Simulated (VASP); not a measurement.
Wanted: the native input for a VASP 6.6.1 run.

```yaml
Task: relaxation of cell and atoms
Functional: LDA
Potentials_or_basis: VASP PAW LDA potentials, release 64 (Pt)
Cutoff: 500 eV
k_mesh: 18 × 18 × 18
Occupations: gaussian, width 0.1 eV
Spin: no spin polarisation
Dipole_correction: no
Further_INCAR_settings: ALGO = Normal; EDIFF = 1e-07; IBRION = 2; EDIFFG = -0.002; NSW = 100; ISIF = 3
```

The structure of Pt lies in POSCAR:

```
Pt
1.0
    0.0000000000      1.9600000000      1.9600000000
    1.9600000000      0.0000000000      1.9600000000
    1.9600000000      1.9600000000      0.0000000000
Pt
1
Direct
    0.0000000000      0.0000000000      0.0000000000
```

The input as run:

INCAR

```
SYSTEM = Pt
ALGO     = Normal         ! electronic algorithm
EDIFF    = 1E-7           ! SCF threshold, eV
EDIFFG   = -0.002         ! ionic threshold
ENCUT    = 500            ! plane-wave cutoff, eV
GGA      = CA             ! functional
GGA_COMPAT= .FALSE.      
IBRION   = 2              ! ionic algorithm
ISIF     = 3              ! what is computed and relaxed
ISMEAR   = 0              ! smearing method
LASPH    = .TRUE.         ! aspherical terms in the spheres
LCHARG   = .FALSE.        ! write CHGCAR
LREAL    = .FALSE.        ! projectors in reciprocal space
LWAVE    = .FALSE.        ! write WAVECAR
NELM     = 120            ! most SCF steps
NELMIN   = 4            
NSW      = 100            ! ionic steps
PREC     = Accurate       ! precision mode
SIGMA    = 0.1            ! smearing width, eV
```

KPOINTS

```
k-points
0
G
  18 18 18
  0 0 0
```

Potentials or basis: VASP PAW LDA potentials, release 64 (Pt).

Run with:

```console
$ cat potpaw_LDA.64/Pt/POTCAR > POTCAR
$ mpirun -np 1 vasp_std > vasp.out
```

It gave:

The relaxed volume is 14.80 Å³/atom and the relaxed cell is a = 2.756 Å, b = 2.756 Å, c = 2.756 Å, α = 60.00°, β = 60.00°, γ = 60.00°. The space group after relaxing (to 0.1 Å) is Fm-3m (No. 225), the energy gained by relaxing is 4.3 meV/atom and the ionic steps are 4. The pressure after relaxing is 0.0 GPa and the band gap on the k mesh is zero (bands 5 and 6 overlap by 2.30 eV).

Caveat: spin-orbit coupling is left out, which moves the levels of the heavy elements.

It took 54 s on 1 thread of Intel Xeon 8481C, with other jobs on the host, peak memory 0.15 GiB.
